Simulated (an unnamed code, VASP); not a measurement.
# GaSb3: VASP beside the unnamed code

Contents of INCAR:

```
SYSTEM = GaSb3
PREC = Accurate
ENCUT = 500
EDIFF = 1E-6
ISMEAR = 0
SIGMA = 0.1
LREAL = .False.
LASPH = .True.
NELM = 120
ALGO = Normal
ISIF = 2
LWAVE = .False.
LCHARG = .False.
GGA = PE
NBANDS = 38
GGA_COMPAT = .False.
```

Contents of KPOINTS:

```
Automatic mesh
0
Gamma
  6 6 2
  0 0 0
```

Contents of POSCAR:

```
GaSb3
1.0
    5.2872901276      0.0000000000      0.0000000000
   -2.6436450638      4.5789275677      0.0000000000
    0.0000000000      0.0000000000      9.2370264073
Ga Sb
2 6
Direct
    0.3333333333      0.6666666667      0.2500000000
    0.6666666667      0.3333333333      0.7500000000
    0.0000000000      0.0000000000      0.2500000000
    0.0000000000      0.0000000000      0.7500000000
    0.3333333333      0.6666666667      0.5833000000
    0.6666666667      0.3333333333      0.0833000000
    0.3333333333      0.6666666667      0.9167000000
    0.6666666667      0.3333333333      0.4167000000
```

Input for the unnamed code:

```yaml
crystal:
  lattice:
    - [5.2872901276, 0.0, 0.0]
    - [-2.6436450638, 4.5789275677, 0.0]
    - [0.0, 0.0, 9.2370264073]
  atoms:
    - { symbol: Ga, position: [0.3333333333, 0.6666666667, 0.25] }
    - { symbol: Ga, position: [0.6666666667, 0.3333333333, 0.75] }
    - { symbol: Sb, position: [0.0, 0.0, 0.25] }
    - { symbol: Sb, position: [0.0, 0.0, 0.75] }
    - { symbol: Sb, position: [0.3333333333, 0.6666666667, 0.5833] }
    - { symbol: Sb, position: [0.6666666667, 0.3333333333, 0.0833] }
    - { symbol: Sb, position: [0.3333333333, 0.6666666667, 0.9167] }
    - { symbol: Sb, position: [0.6666666667, 0.3333333333, 0.4167] }
basis:
  ecutwfc: 420
kpoints:
  mp_grid: { grid: [6, 6, 2] }
hamiltonian:
  xc: pbe
scf:
  occupations: { method: gaussian, width: 0.1 }
  lower_state_search: "off"
output:
  forces: true
  stress: true
  eigenvalues: true
```

Alike in both runs: task single point; functional PBE; k mesh 6 × 6 × 2; occupations gaussian, width 0.1 eV; no spin polarisation.

|  | VASP | unnamed code |
| --- | --- | --- |
| version | VASP 6.6.1 | unnamed code |
| potentials or method | VASP PAW PBE potentials, release 64 (Ga_d, Sb), cutoff 500 eV | scalar-relativistic, plane waves, PAW |
| valence electrons in the cell | 56 | 116 |

|  | VASP | unnamed code | unnamed code less VASP |
| --- | --- | --- | --- |
| gap on the k mesh at the Fermi level (eV) | none | none | - |
| pressure (GPa) | -2.2 | -2.1 | +0.06 |
| traceless stress, the component that is largest in VASP (GPa) | 0.52 | 0.52 | -0.006 |
| rms of the force components (eV/Å) | 0.086 | 0.087 | +0.0009 |

Atom by atom the forces differ by 0.001 eV/Å (rms over components). A gap of «none» marks a metal or a gap that the smearing closes. With one functional, cell and mesh, what is left measures potentials, basis and numerics. VASP's potentials hold 56 valence electrons a cell and the unnamed code's 116, so a difference there can come from the potentials and not from the codes.

Spin-orbit coupling is off throughout.

Run times:

- unnamed code: 14 s of wall time on 1 thread (processor not recorded), started by `dft run input.yaml --threads 1 --pin off --max-ram 2560MiB --backend cpu --events-out ev --progress --plain --runs-dir out`.

Each run was timed once on a shared host, so it is rough. A run may also have computed things that aren't shown. The unnamed code was a development build. These times show the scale of the cost.
